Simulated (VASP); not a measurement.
# O (Fd-3m) in VASP: notebook

O is run at these levels: r2SCAN; tasks: single point.

Everything below comes from runs of VASP 6.6.1. Logs are shortened: lines on timing, memory, paths and dates and some standing lists are left out, and cuts for length are marked.

## 1. The cell of the first run

Symmetry: Fd-3m, No. 227, cubic system. The conventional cell has a = 4.330 Å, b = 4.330 Å, c = 4.330 Å, α = 90.00°, β = 90.00°, γ = 90.00°. Within 2.5 Å of O (site symmetry -43m) lie 4 O at 1.87 Å.

## 2. Single point, r2SCAN

Input file POSCAR:

```
O
1.0
    0.0000000000      2.1650082070      2.1650082070
    2.1650082070      0.0000000000      2.1650082070
    2.1650082070      2.1650082070      0.0000000000
O
2
Direct
    0.0000000000      0.0000000000      0.0000000000
    0.2500000000      0.2500000000      0.2500000000
```

Input file INCAR.step1:

```
SYSTEM = O
ALGO     = Normal         ! electronic algorithm
EDIFF    = 1E-4           ! SCF threshold, eV
ENCUT    = 520            ! plane-wave cutoff, eV
GGA      = PE             ! functional
ISMEAR   = -1             ! smearing method
LASPH    = .TRUE.         ! aspherical terms in the spheres
LCHARG   = .FALSE.        ! write CHGCAR
LREAL    = .FALSE.        ! projectors in reciprocal space
LWAVE    = .TRUE.         ! write WAVECAR
NBANDS   = 13             ! bands
NELM     = 60             ! most SCF steps
PREC     = Accurate       ! precision mode
SIGMA    = 0.1            ! smearing width, eV
```

Input file INCAR.step2:

```
SYSTEM = O
ALGO     = Normal         ! electronic algorithm
EDIFF    = 1E-7           ! SCF threshold, eV
ENCUT    = 520            ! plane-wave cutoff, eV
ISIF     = 2              ! what is computed and relaxed
ISMEAR   = -1             ! smearing method
ISTART   = 1            
LASPH    = .TRUE.         ! aspherical terms in the spheres
LCHARG   = .FALSE.        ! write CHGCAR
LMIXTAU  = .TRUE.       
LREAL    = .FALSE.        ! projectors in reciprocal space
LWAVE    = .FALSE.        ! write WAVECAR
METAGGA  = R2SCAN         ! meta-GGA
NBANDS   = 13             ! bands
NELM     = 60             ! most SCF steps
PREC     = Accurate       ! precision mode
SIGMA    = 0.1            ! smearing width, eV
```

Input file KPOINTS:

```
k-points
0
G
  13 13 13
  0 0 0
```

Potentials or basis: VASP PAW PBE potentials, release 64 (O).

On the command line:

```sh
> cat potpaw_PBE.64/O/POTCAR > POTCAR
> cp INCAR.step1 INCAR
> mpirun -np 1 vasp_std > vasp.out
> cp INCAR.step2 INCAR
> mpirun -np 1 vasp_std > vasp.out
```

OUTCAR:

```text
SYSTEM = O
   EDIFF = 1E-7
   ENCUT = 520
   ISIF = 2
   ISMEAR = -1
   ISTART = 1
   LASPH = .TRUE.
   LREAL = .FALSE.
   METAGGA = R2SCAN
   NELM = 60
   PREC = Accurate

 ion  position               nearest neighbor table
   1  0.000  0.000  0.000-   2 1.87   2 1.87   2 1.87   2 1.87
   2  0.250  0.250  0.250-   1 1.87   1 1.87   1 1.87   1 1.87

  LATTYP: Found a face centered cubic cell.
 ALAT       =     4.3300164140

  Lattice vectors:

 A1 = (   0.0000000000,   2.1650082070,   2.1650082070)
 A2 = (   2.1650082070,   0.0000000000,   2.1650082070)
 A3 = (   2.1650082070,   2.1650082070,   0.0000000000)

Analysis of symmetry for initial positions (statically):
=====================================================================
 Subroutine PRICEL returns:
 Original cell was already a primitive cell.

 Routine SETGRP: Setting up the symmetry group for a
 face centered cubic supercell.

 Subroutine GETGRP returns: Found 48 space group operations
 (whereof 24 operations were pure point group operations)
 out of a pool of 48 trial point group operations.

The static configuration has the point symmetry T_d .
 The point group associated with its full space group is O_h .

Analysis of symmetry for dynamics (positions and initial velocities):
=====================================================================
 Subroutine PRICEL returns:
 Original cell was already a primitive cell.

 Routine SETGRP: Setting up the symmetry group for a
 face centered cubic supercell.

 Subroutine GETGRP returns: Found 48 space group operations
 (whereof 24 operations were pure point group operations)
 out of a pool of 48 trial point group operations.

The dynamic configuration has the point symmetry T_d .
 The point group associated with its full space group is O_h .

 Subroutine INISYM returns: Found 48 space group operations
 (whereof 24 operations are pure point group operations),
 and found     1 'primitive' translations

----------------------------------------------------------------------------------------

                                     Primitive cell

  volume of cell :      20.2959

  direct lattice vectors                    reciprocal lattice vectors
     0.000000000  2.165008207  2.165008207    -0.230946007  0.230946007  0.230946007
     2.165008207  0.000000000  2.165008207     0.230946007 -0.230946007  0.230946007
     2.165008207  2.165008207  0.000000000     0.230946007  0.230946007 -0.230946007

  length of vectors
     3.061783969  3.061783969  3.061783969     0.400010218  0.400010218  0.400010218

  position of ions in fractional coordinates (direct lattice)
     0.000000000  0.000000000  0.000000000
     0.250000000  0.250000000  0.250000000

  ion indices of the primitive-cell ions
   primitive index   ion index
                 1           1
                 2           2

----------------------------------------------------------------------------------------

 KPOINTS: k-points

Automatic generation of k-mesh.
 Grid dimensions read from file:
 generate k-points for:   13   13   13

 Generating k-lattice:

  Cartesian coordinates                     Fractional coordinates (reciprocal lattice)
    -0.017765077  0.017765077  0.017765077     0.076923077  0.000000000  0.000000000
     0.017765077 -0.017765077  0.017765077     0.000000000  0.076923077  0.000000000
     0.017765077  0.017765077 -0.017765077     0.000000000  0.000000000  0.076923077

  Length of vectors
     0.030770017  0.030770017  0.030770017

  Shift w.r.t. Gamma in fractional coordinates (k-lattice)
     0.000000000  0.000000000  0.000000000

 Subroutine IBZKPT returns following result:
 ===========================================

 Found     84 irreducible k-points:

 Following reciprocal coordinates:
            Coordinates               Weight
  0.000000  0.000000  0.000000      1.000000
  0.076923  0.000000  0.000000      8.000000
  0.153846  0.000000  0.000000      8.000000
  0.230769  0.000000  0.000000      8.000000
  0.307692  0.000000  0.000000      8.000000
  0.384615  0.000000  0.000000      8.000000
[... 16 lines left out ...]
  0.384615  0.153846  0.000000     24.000000
  0.461538  0.153846  0.000000     24.000000
 [... further k-points ...]
   k-points           NKPTS =     84   k-points in BZ     NKDIM =     84   number of bands    NBANDS=     13
   number of dos      NEDOS =    301   number of ions     NIONS =      2
   total plane-waves  NPLWV =  13824
   dimension x,y,z NGX =    24 NGY =   24 NGZ =   24
   dimension x,y,z NGXF=    48 NGYF=   48 NGZF=   48
   ions per type =               2
   NGX,Y,Z   is equivalent  to a cutoff of  13.03, 13.03, 13.03 a.u.
   NGXF,Y,Z  is equivalent  to a cutoff of  26.06, 26.06, 26.06 a.u.
 SYSTEM =  O
   PREC   = accura    normal or accurate (medium, high low for compatibility)
   ISTART =      1    job   : 0-new  1-cont  2-samecut
   ICHARG =      0    charge: 1-file 2-atom 10-const
   ISPIN  =      1    spin polarized calculation?
   LNONCOLLINEAR =      F non collinear calculations
   LSORBIT =      F    spin-orbit coupling
   LASPH  =      T    aspherical Exc in radial PAW
   ENCUT  =  520.0 eV  38.22 Ry    6.18 a.u.   5.69  5.69  5.69*2*pi/ulx,y,z
   NELM   =     60;   NELMIN=  2; NELMDL=  0     # of ELM steps
   EDIFF  = 0.1E-06   stopping-criterion for ELM
   LREAL  =      F    real-space projection
   EDIFFG = 0.1E-05   stopping-criterion for IOM
   NSW    =      0    number of steps for IOM
   IBRION =     -1    ionic relax: 0-MD 1-quasi-New 2-CG
   NFREE  =      0    steps in history (QN), initial steepest desc. (CG)
   ISIF   =      2    stress and relaxation
   ISYM   =      2    0-nonsym 1-usesym 2-fastsym
   POTIM  = 0.5000    time-step for ionic-motion
   TEBEG  =    0.0;   TEEND  =   0.0 temperature during run
   PSTRESS=    0.0 pullay stress
   NELECT =      12.0000    total number of electrons
   NUPDOWN=      -1.0000    fix difference up-down
   EMIN   =  10.00;   EMAX   =-10.00  energy-range for DOS
   EFERMI =   0.00;   METHOD = LEGACY
   ISMEAR =    -1;   SIGMA  =   0.10  broadening in eV -4-tet -1-fermi 0-gaus
   EFERMI_NEDOS =   21; number of points for ismear=-14 and -15
   IALGO  =     38    algorithm
   IMIX   =      4    mixing-type and parameters
     AMIX     =   0.40;   BMIX     =  1.00
     AMIX_MAG =   1.60;   BMIX_MAG =  1.00
  volume/ion in A,a.u.               =      10.15        68.48
  Fermi-wavevector in a.u.,A,eV,Ry     =   1.374039  2.596557 25.687568  1.887983
  Thomas-Fermi vector in A             =   2.499502
   LORBIT       =      0    0 simple, 1 ext, 2 COOP (PROOUT), +10 PAW based schemes
   METAGGA = R2SCAN    functional components
   LHFCALC =     F    Hartree Fock is set to
   AEXX    =    0.0000 exact exchange contribution
   IVDW    =     0    specifies the selected vdW correction
   LEPSILON=     F    determine dielectric tensor
   LRPA    =     F    only Hartree local field effects (RPA)
 non-spin polarized calculation
  energy-cutoff  :      520.00
  volume of cell :       20.30
 maximum number of plane-waves:       559
   NGX = 11   NGY = 11   NGZ = 11

 number of electron      11.9999994 magnetization

 Free energy of the ion-electron system (eV)
  ---------------------------------------------------
  ext. energy  EPLUGINS =         0.00000000
  ---------------------------------------------------
  free energy    TOTEN  =        -7.50772630 eV

  energy without entropy =       -7.46373839  energy(sigma->0) =       -7.48573234

 E-fermi :   0.6500     XC(G=0): -10.9816

 val. band max:        0.6353897156   @ k =   0.3846   0.0769   0.0000
 cond. band min:       0.6527142588   @ k =  -0.4615   0.1538   0.0000
 fundamental gap:      0.0173245432
 Fermi energy:         0.6499857163

 k-point     1 :       0.0000    0.0000    0.0000
  band No.  band energies     occupation
      1     -22.5386      2.00000
      2     -13.8400      2.00000
      3      -3.5358      2.00000
      4      -3.5358      2.00000
      5      -3.5358      2.00000
      6      -0.0895      1.99877
      7      -0.0895      1.99877
      8      -0.0895      1.99877
      9      10.9326      0.00000
     10      25.3803      0.00000
     11      25.3803      0.00000
     12      25.3803      0.00000
     13      26.1281      0.00000

 k-point     2 :       0.0769    0.0000    0.0000
  band No.  band energies     occupation
      1     -22.4638      2.00000
      2     -13.9872      2.00000
      3      -3.6153      2.00000
      4      -3.6153      2.00000
      5      -3.5995      2.00000
      6      -0.0139      1.99739
      7       0.0028      1.99691
      8       0.0028      1.99691
      9      11.1405      0.00000
     10      24.2982      0.00000
     11      24.2982      0.00000
     12      24.3833      0.00000
     13      27.5076      0.00000

 k-point     3 :       0.1538    0.0000    0.0000
  band No.  band energies     occupation
      1     -22.2449      2.00000
      2     -14.4011      2.00000
      3      -3.8156      2.00000
      4      -3.8156      2.00000
      5      -3.7969      2.00000
      6       0.2369      1.96837
      7       0.2369      1.96837
      8       0.2376      1.96815
      9      11.6935      0.00000
     10      22.7557      0.00000
     11      23.2464      0.00000
     12      23.2464      0.00000
     13      29.3205      0.00000

 k-point     4 :       0.2308    0.0000    0.0000
  band No.  band energies     occupation
      1     -21.8996      2.00000
      2     -15.0080      2.00000
      3      -4.1012      2.00000
      4      -4.0612      2.00000
      5      -4.0612      2.00000
      6       0.5258      1.55162
      7       0.5259      1.55159
      8       0.6656      0.92226
      9      12.4325      0.00000
     10      21.1618      0.00000
     11      22.5197      0.00000
     12      22.5197      0.00000
     13      29.3070      0.00000

 k-point     5 :       0.3077    0.0000    0.0000
  band No.  band energies     occupation
      1     -21.4656      2.00000
      2     -15.7051      2.00000
      3      -4.4300      2.00000
      4      -4.2887      2.00000
      5      -4.2887      2.00000
      6       0.7939      0.38348
      7       0.7939      0.38346
      8       1.1810      0.00984
      9      13.2118      0.00000
     10      19.6754      0.00000
     11      22.0922      0.00000
     12      22.0922      0.00000
     13      29.4801      0.00000
[... 257 lines left out ...]
 k-point    22 :       0.3077    0.1538    0.0000
  band No.  band energies     occupation
      1     -21.5024      2.00000
      2     -15.6214      2.00000
      3      -4.9830      2.00000
      4      -4.6877      2.00000
      5      -2.9284      2.00000
      6      -0.3501      1.99991
      7       1.2353      0.00572
      8       1.3816      0.00133
      9      13.1100      0.00000
     10      18.0757      0.00000
     11      23.9282      0.00000
     12      24.0918      0.00000
     13      29.0780      0.00000

 k-point    23 :       0.3846    0.1538    0.0000
  band No.  band energies     occupation
      1     -21.0537      2.00000
      2     -16.2735      2.00000
      3      -5.4247      2.00000
      4      -4.8292      2.00000
      5      -3.0063      2.00000
      6       0.0188      1.99638
      7       1.4143      0.00096
      8       1.7345      0.00004
      9      13.7105      0.00000
     10      17.4238      0.00000
     11      23.0686      0.00000
     12      23.3672      0.00000
     13      29.5405      0.00000

 k-point    24 :       0.4615    0.1538    0.0000
  band No.  band energies     occupation
      1     -20.6282      2.00000
      2     -16.8447      2.00000
      3      -5.7701      2.00000
      4      -4.8760      2.00000
      5      -3.1114      2.00000
      6       0.3898      1.86200
      7       1.4826      0.00048
      8       1.9973      0.00000
      9      14.2061      0.00000
     10      16.8969      0.00000
     11      22.6320      0.00000
     12      22.7416      0.00000
     13      30.2708      0.00000

 [... further k-points ...]

------------------------ aborting loop because EDIFF is reached ----------------------------------------

  FORCE on cell =-STRESS in cart. coord.  units (eV):
  Direction    XX          YY          ZZ          XY          YZ          ZX
  --------------------------------------------------------------------------------------
  -------------------------------------------------------------------------------------
  Total        0.2458181      0.2458181      0.2458181      0.0000000      0.0000000      0.0000000
  in kB       19.4050960     19.4050960     19.4050960      0.0000000      0.0000000      0.0000000
  external PRESSURE =      19.4050960 kB  Pullay stress =       0.0000000 kB

 VOLUME and BASIS-vectors are now :
 -----------------------------------------------------------------------------
  energy-cutoff  :      520.00
  volume of cell :       20.30
      direct lattice vectors                 reciprocal lattice vectors
     0.000000000  2.165008207  2.165008207    -0.230946007  0.230946007  0.230946007
     2.165008207  0.000000000  2.165008207     0.230946007 -0.230946007  0.230946007
     2.165008207  2.165008207  0.000000000     0.230946007  0.230946007 -0.230946007

 POSITION                                       TOTAL-FORCE (eV/Angst)
 -----------------------------------------------------------------------------------
      0.00000      0.00000      0.00000         0.000000     -0.000000      0.000000
      1.08250      1.08250      1.08250        -0.000000      0.000000     -0.000000
 -----------------------------------------------------------------------------------
    total drift:                               -0.000000      0.000000      0.000000

  FREE ENERGIE OF THE ION-ELECTRON SYSTEM (eV)
  ---------------------------------------------------
  free  energy   TOTEN  =        -7.5077262967 eV

  energy  without entropy=       -7.4637383921  energy(sigma->0) =       -7.48573234
```

Run time: 47 s. Hardware: 1 thread of Intel Xeon Platinum 8259CL at 2.50GHz (Skylake/Cascade Lake), shared host; peak memory 0.14 GiB.

Results:

```
Free energy            : -7.5077 eV
Pressure               : 1.9 GPa
Band gap on the k mesh : zero (bands 6 and 7 overlap by 1.19 eV)
```

Caveat: the PAW data sets were made with another functional, which shifts forces and pressure a little.

(Continued in part 2 of 2.)
